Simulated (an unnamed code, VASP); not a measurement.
**WSe2 in VASP and in the unnamed code**

Contents of INCAR:

```
  PREC = Accurate
  ENCUT = 520
  EDIFF = 1E-7
  ISMEAR = -1
  SIGMA = 0.02
  LREAL = F
  LASPH = T
  NELM = 80
  ALGO = Normal
  ISIF = 2
  LWAVE = F
  LCHARG = F
  GGA = PS
  NBANDS = 20
```

Contents of KPOINTS:

```
regular mesh
0
Gamma
  6 6 6
```

The input POSCAR:

```
WSe2
1.0
    1.6433003395      0.9487598934      6.4972670243
   -1.6433003395      0.9487598934      6.4972670243
    0.0000000000     -1.8975197868      6.4972670243
W Se
1 2
Direct
    0.0000000000      0.0000000000      0.0000000000
    0.2462563273      0.2462563273      0.2462563273
    0.7537436727      0.7537436727      0.7537436727
```

Input for the unnamed code:

```yaml
crystal:
  lattice:
    - [1.6433003395, 0.9487598934, 6.4972670243]
    - [-1.6433003395, 0.9487598934, 6.4972670243]
    - [0.0, -1.8975197868, 6.4972670243]
  atoms:
    - { symbol: W, position: [0.0, 0.0, 0.0] }
    - { symbol: Se, position: [0.2462563273, 0.2462563273, 0.2462563273] }
    - { symbol: Se, position: [0.7537436727, 0.7537436727, 0.7537436727] }
kpoints:
  mp_grid: { grid: [6, 6, 6] }
hamiltonian:
  xc: pbesol
scf:
  occupations: { method: fermi_dirac, width: 0.02 }
  n_extra_bands: 4
output:
  forces: true
  stress: true
  eigenvalues: true
```

Alike in both runs: task single point; functional PBEsol; k mesh 6 × 6 × 6; occupations fermi-dirac, width 0.02 eV; no spin polarisation.

|  | VASP | unnamed code |
| --- | --- | --- |
| version | VASP 6.6.1 | unnamed code |
| potentials or method | VASP PAW PBE potentials, release 64 (W_sv, Se) | plane waves, PAW |
| plane-wave cutoff (eV) | 520 | 420 |
| valence electrons in the cell | 26 | 46 |

The unnamed code gave:

| Item | Value |
| --- | --- |
| pressure (GPa) | -1.7 |
| traceless stress, the component that is largest in VASP (GPa) | 1.76 |
| rms of the force components (eV/Å) | 0.010 |

Q: Which values does VASP return?

A: Pressure (GPa): -1.4; traceless stress, the component that is largest in VASP (GPa): 1.82; rms of the force components (eV/Å): 0.033.

VASP's potentials were made for PBE, not for PBEsol. Atom by atom the forces differ by 0.023 eV/Å (rms over components). VASP's potentials hold 26 valence electrons a cell and the unnamed code's 46, so a difference there can come from the potentials and not from the codes.

The k mesh is coarse, so the values compare programs but aren't converged. Spin-orbit coupling is off throughout.

How long it took:

|  | VASP | unnamed code |
| --- | --- | --- |
| wall time | not given | 3.4 s |
| run on | 1 core | 4 threads |
| processor | Intel Xeon Platinum 8488C (Sapphire Rapids) | not recorded |
| launch command | `mpirun -np 1 vasp_std > vasp.out` | `dft run input.yaml --threads 4 --pin off --max-ram 3686MiB --backend cpu --events-out ev --progress --plain --runs-dir out` |

Each run was timed once on a shared host, so it is rough. A time includes anything else that the run computed. The unnamed code was a development build.
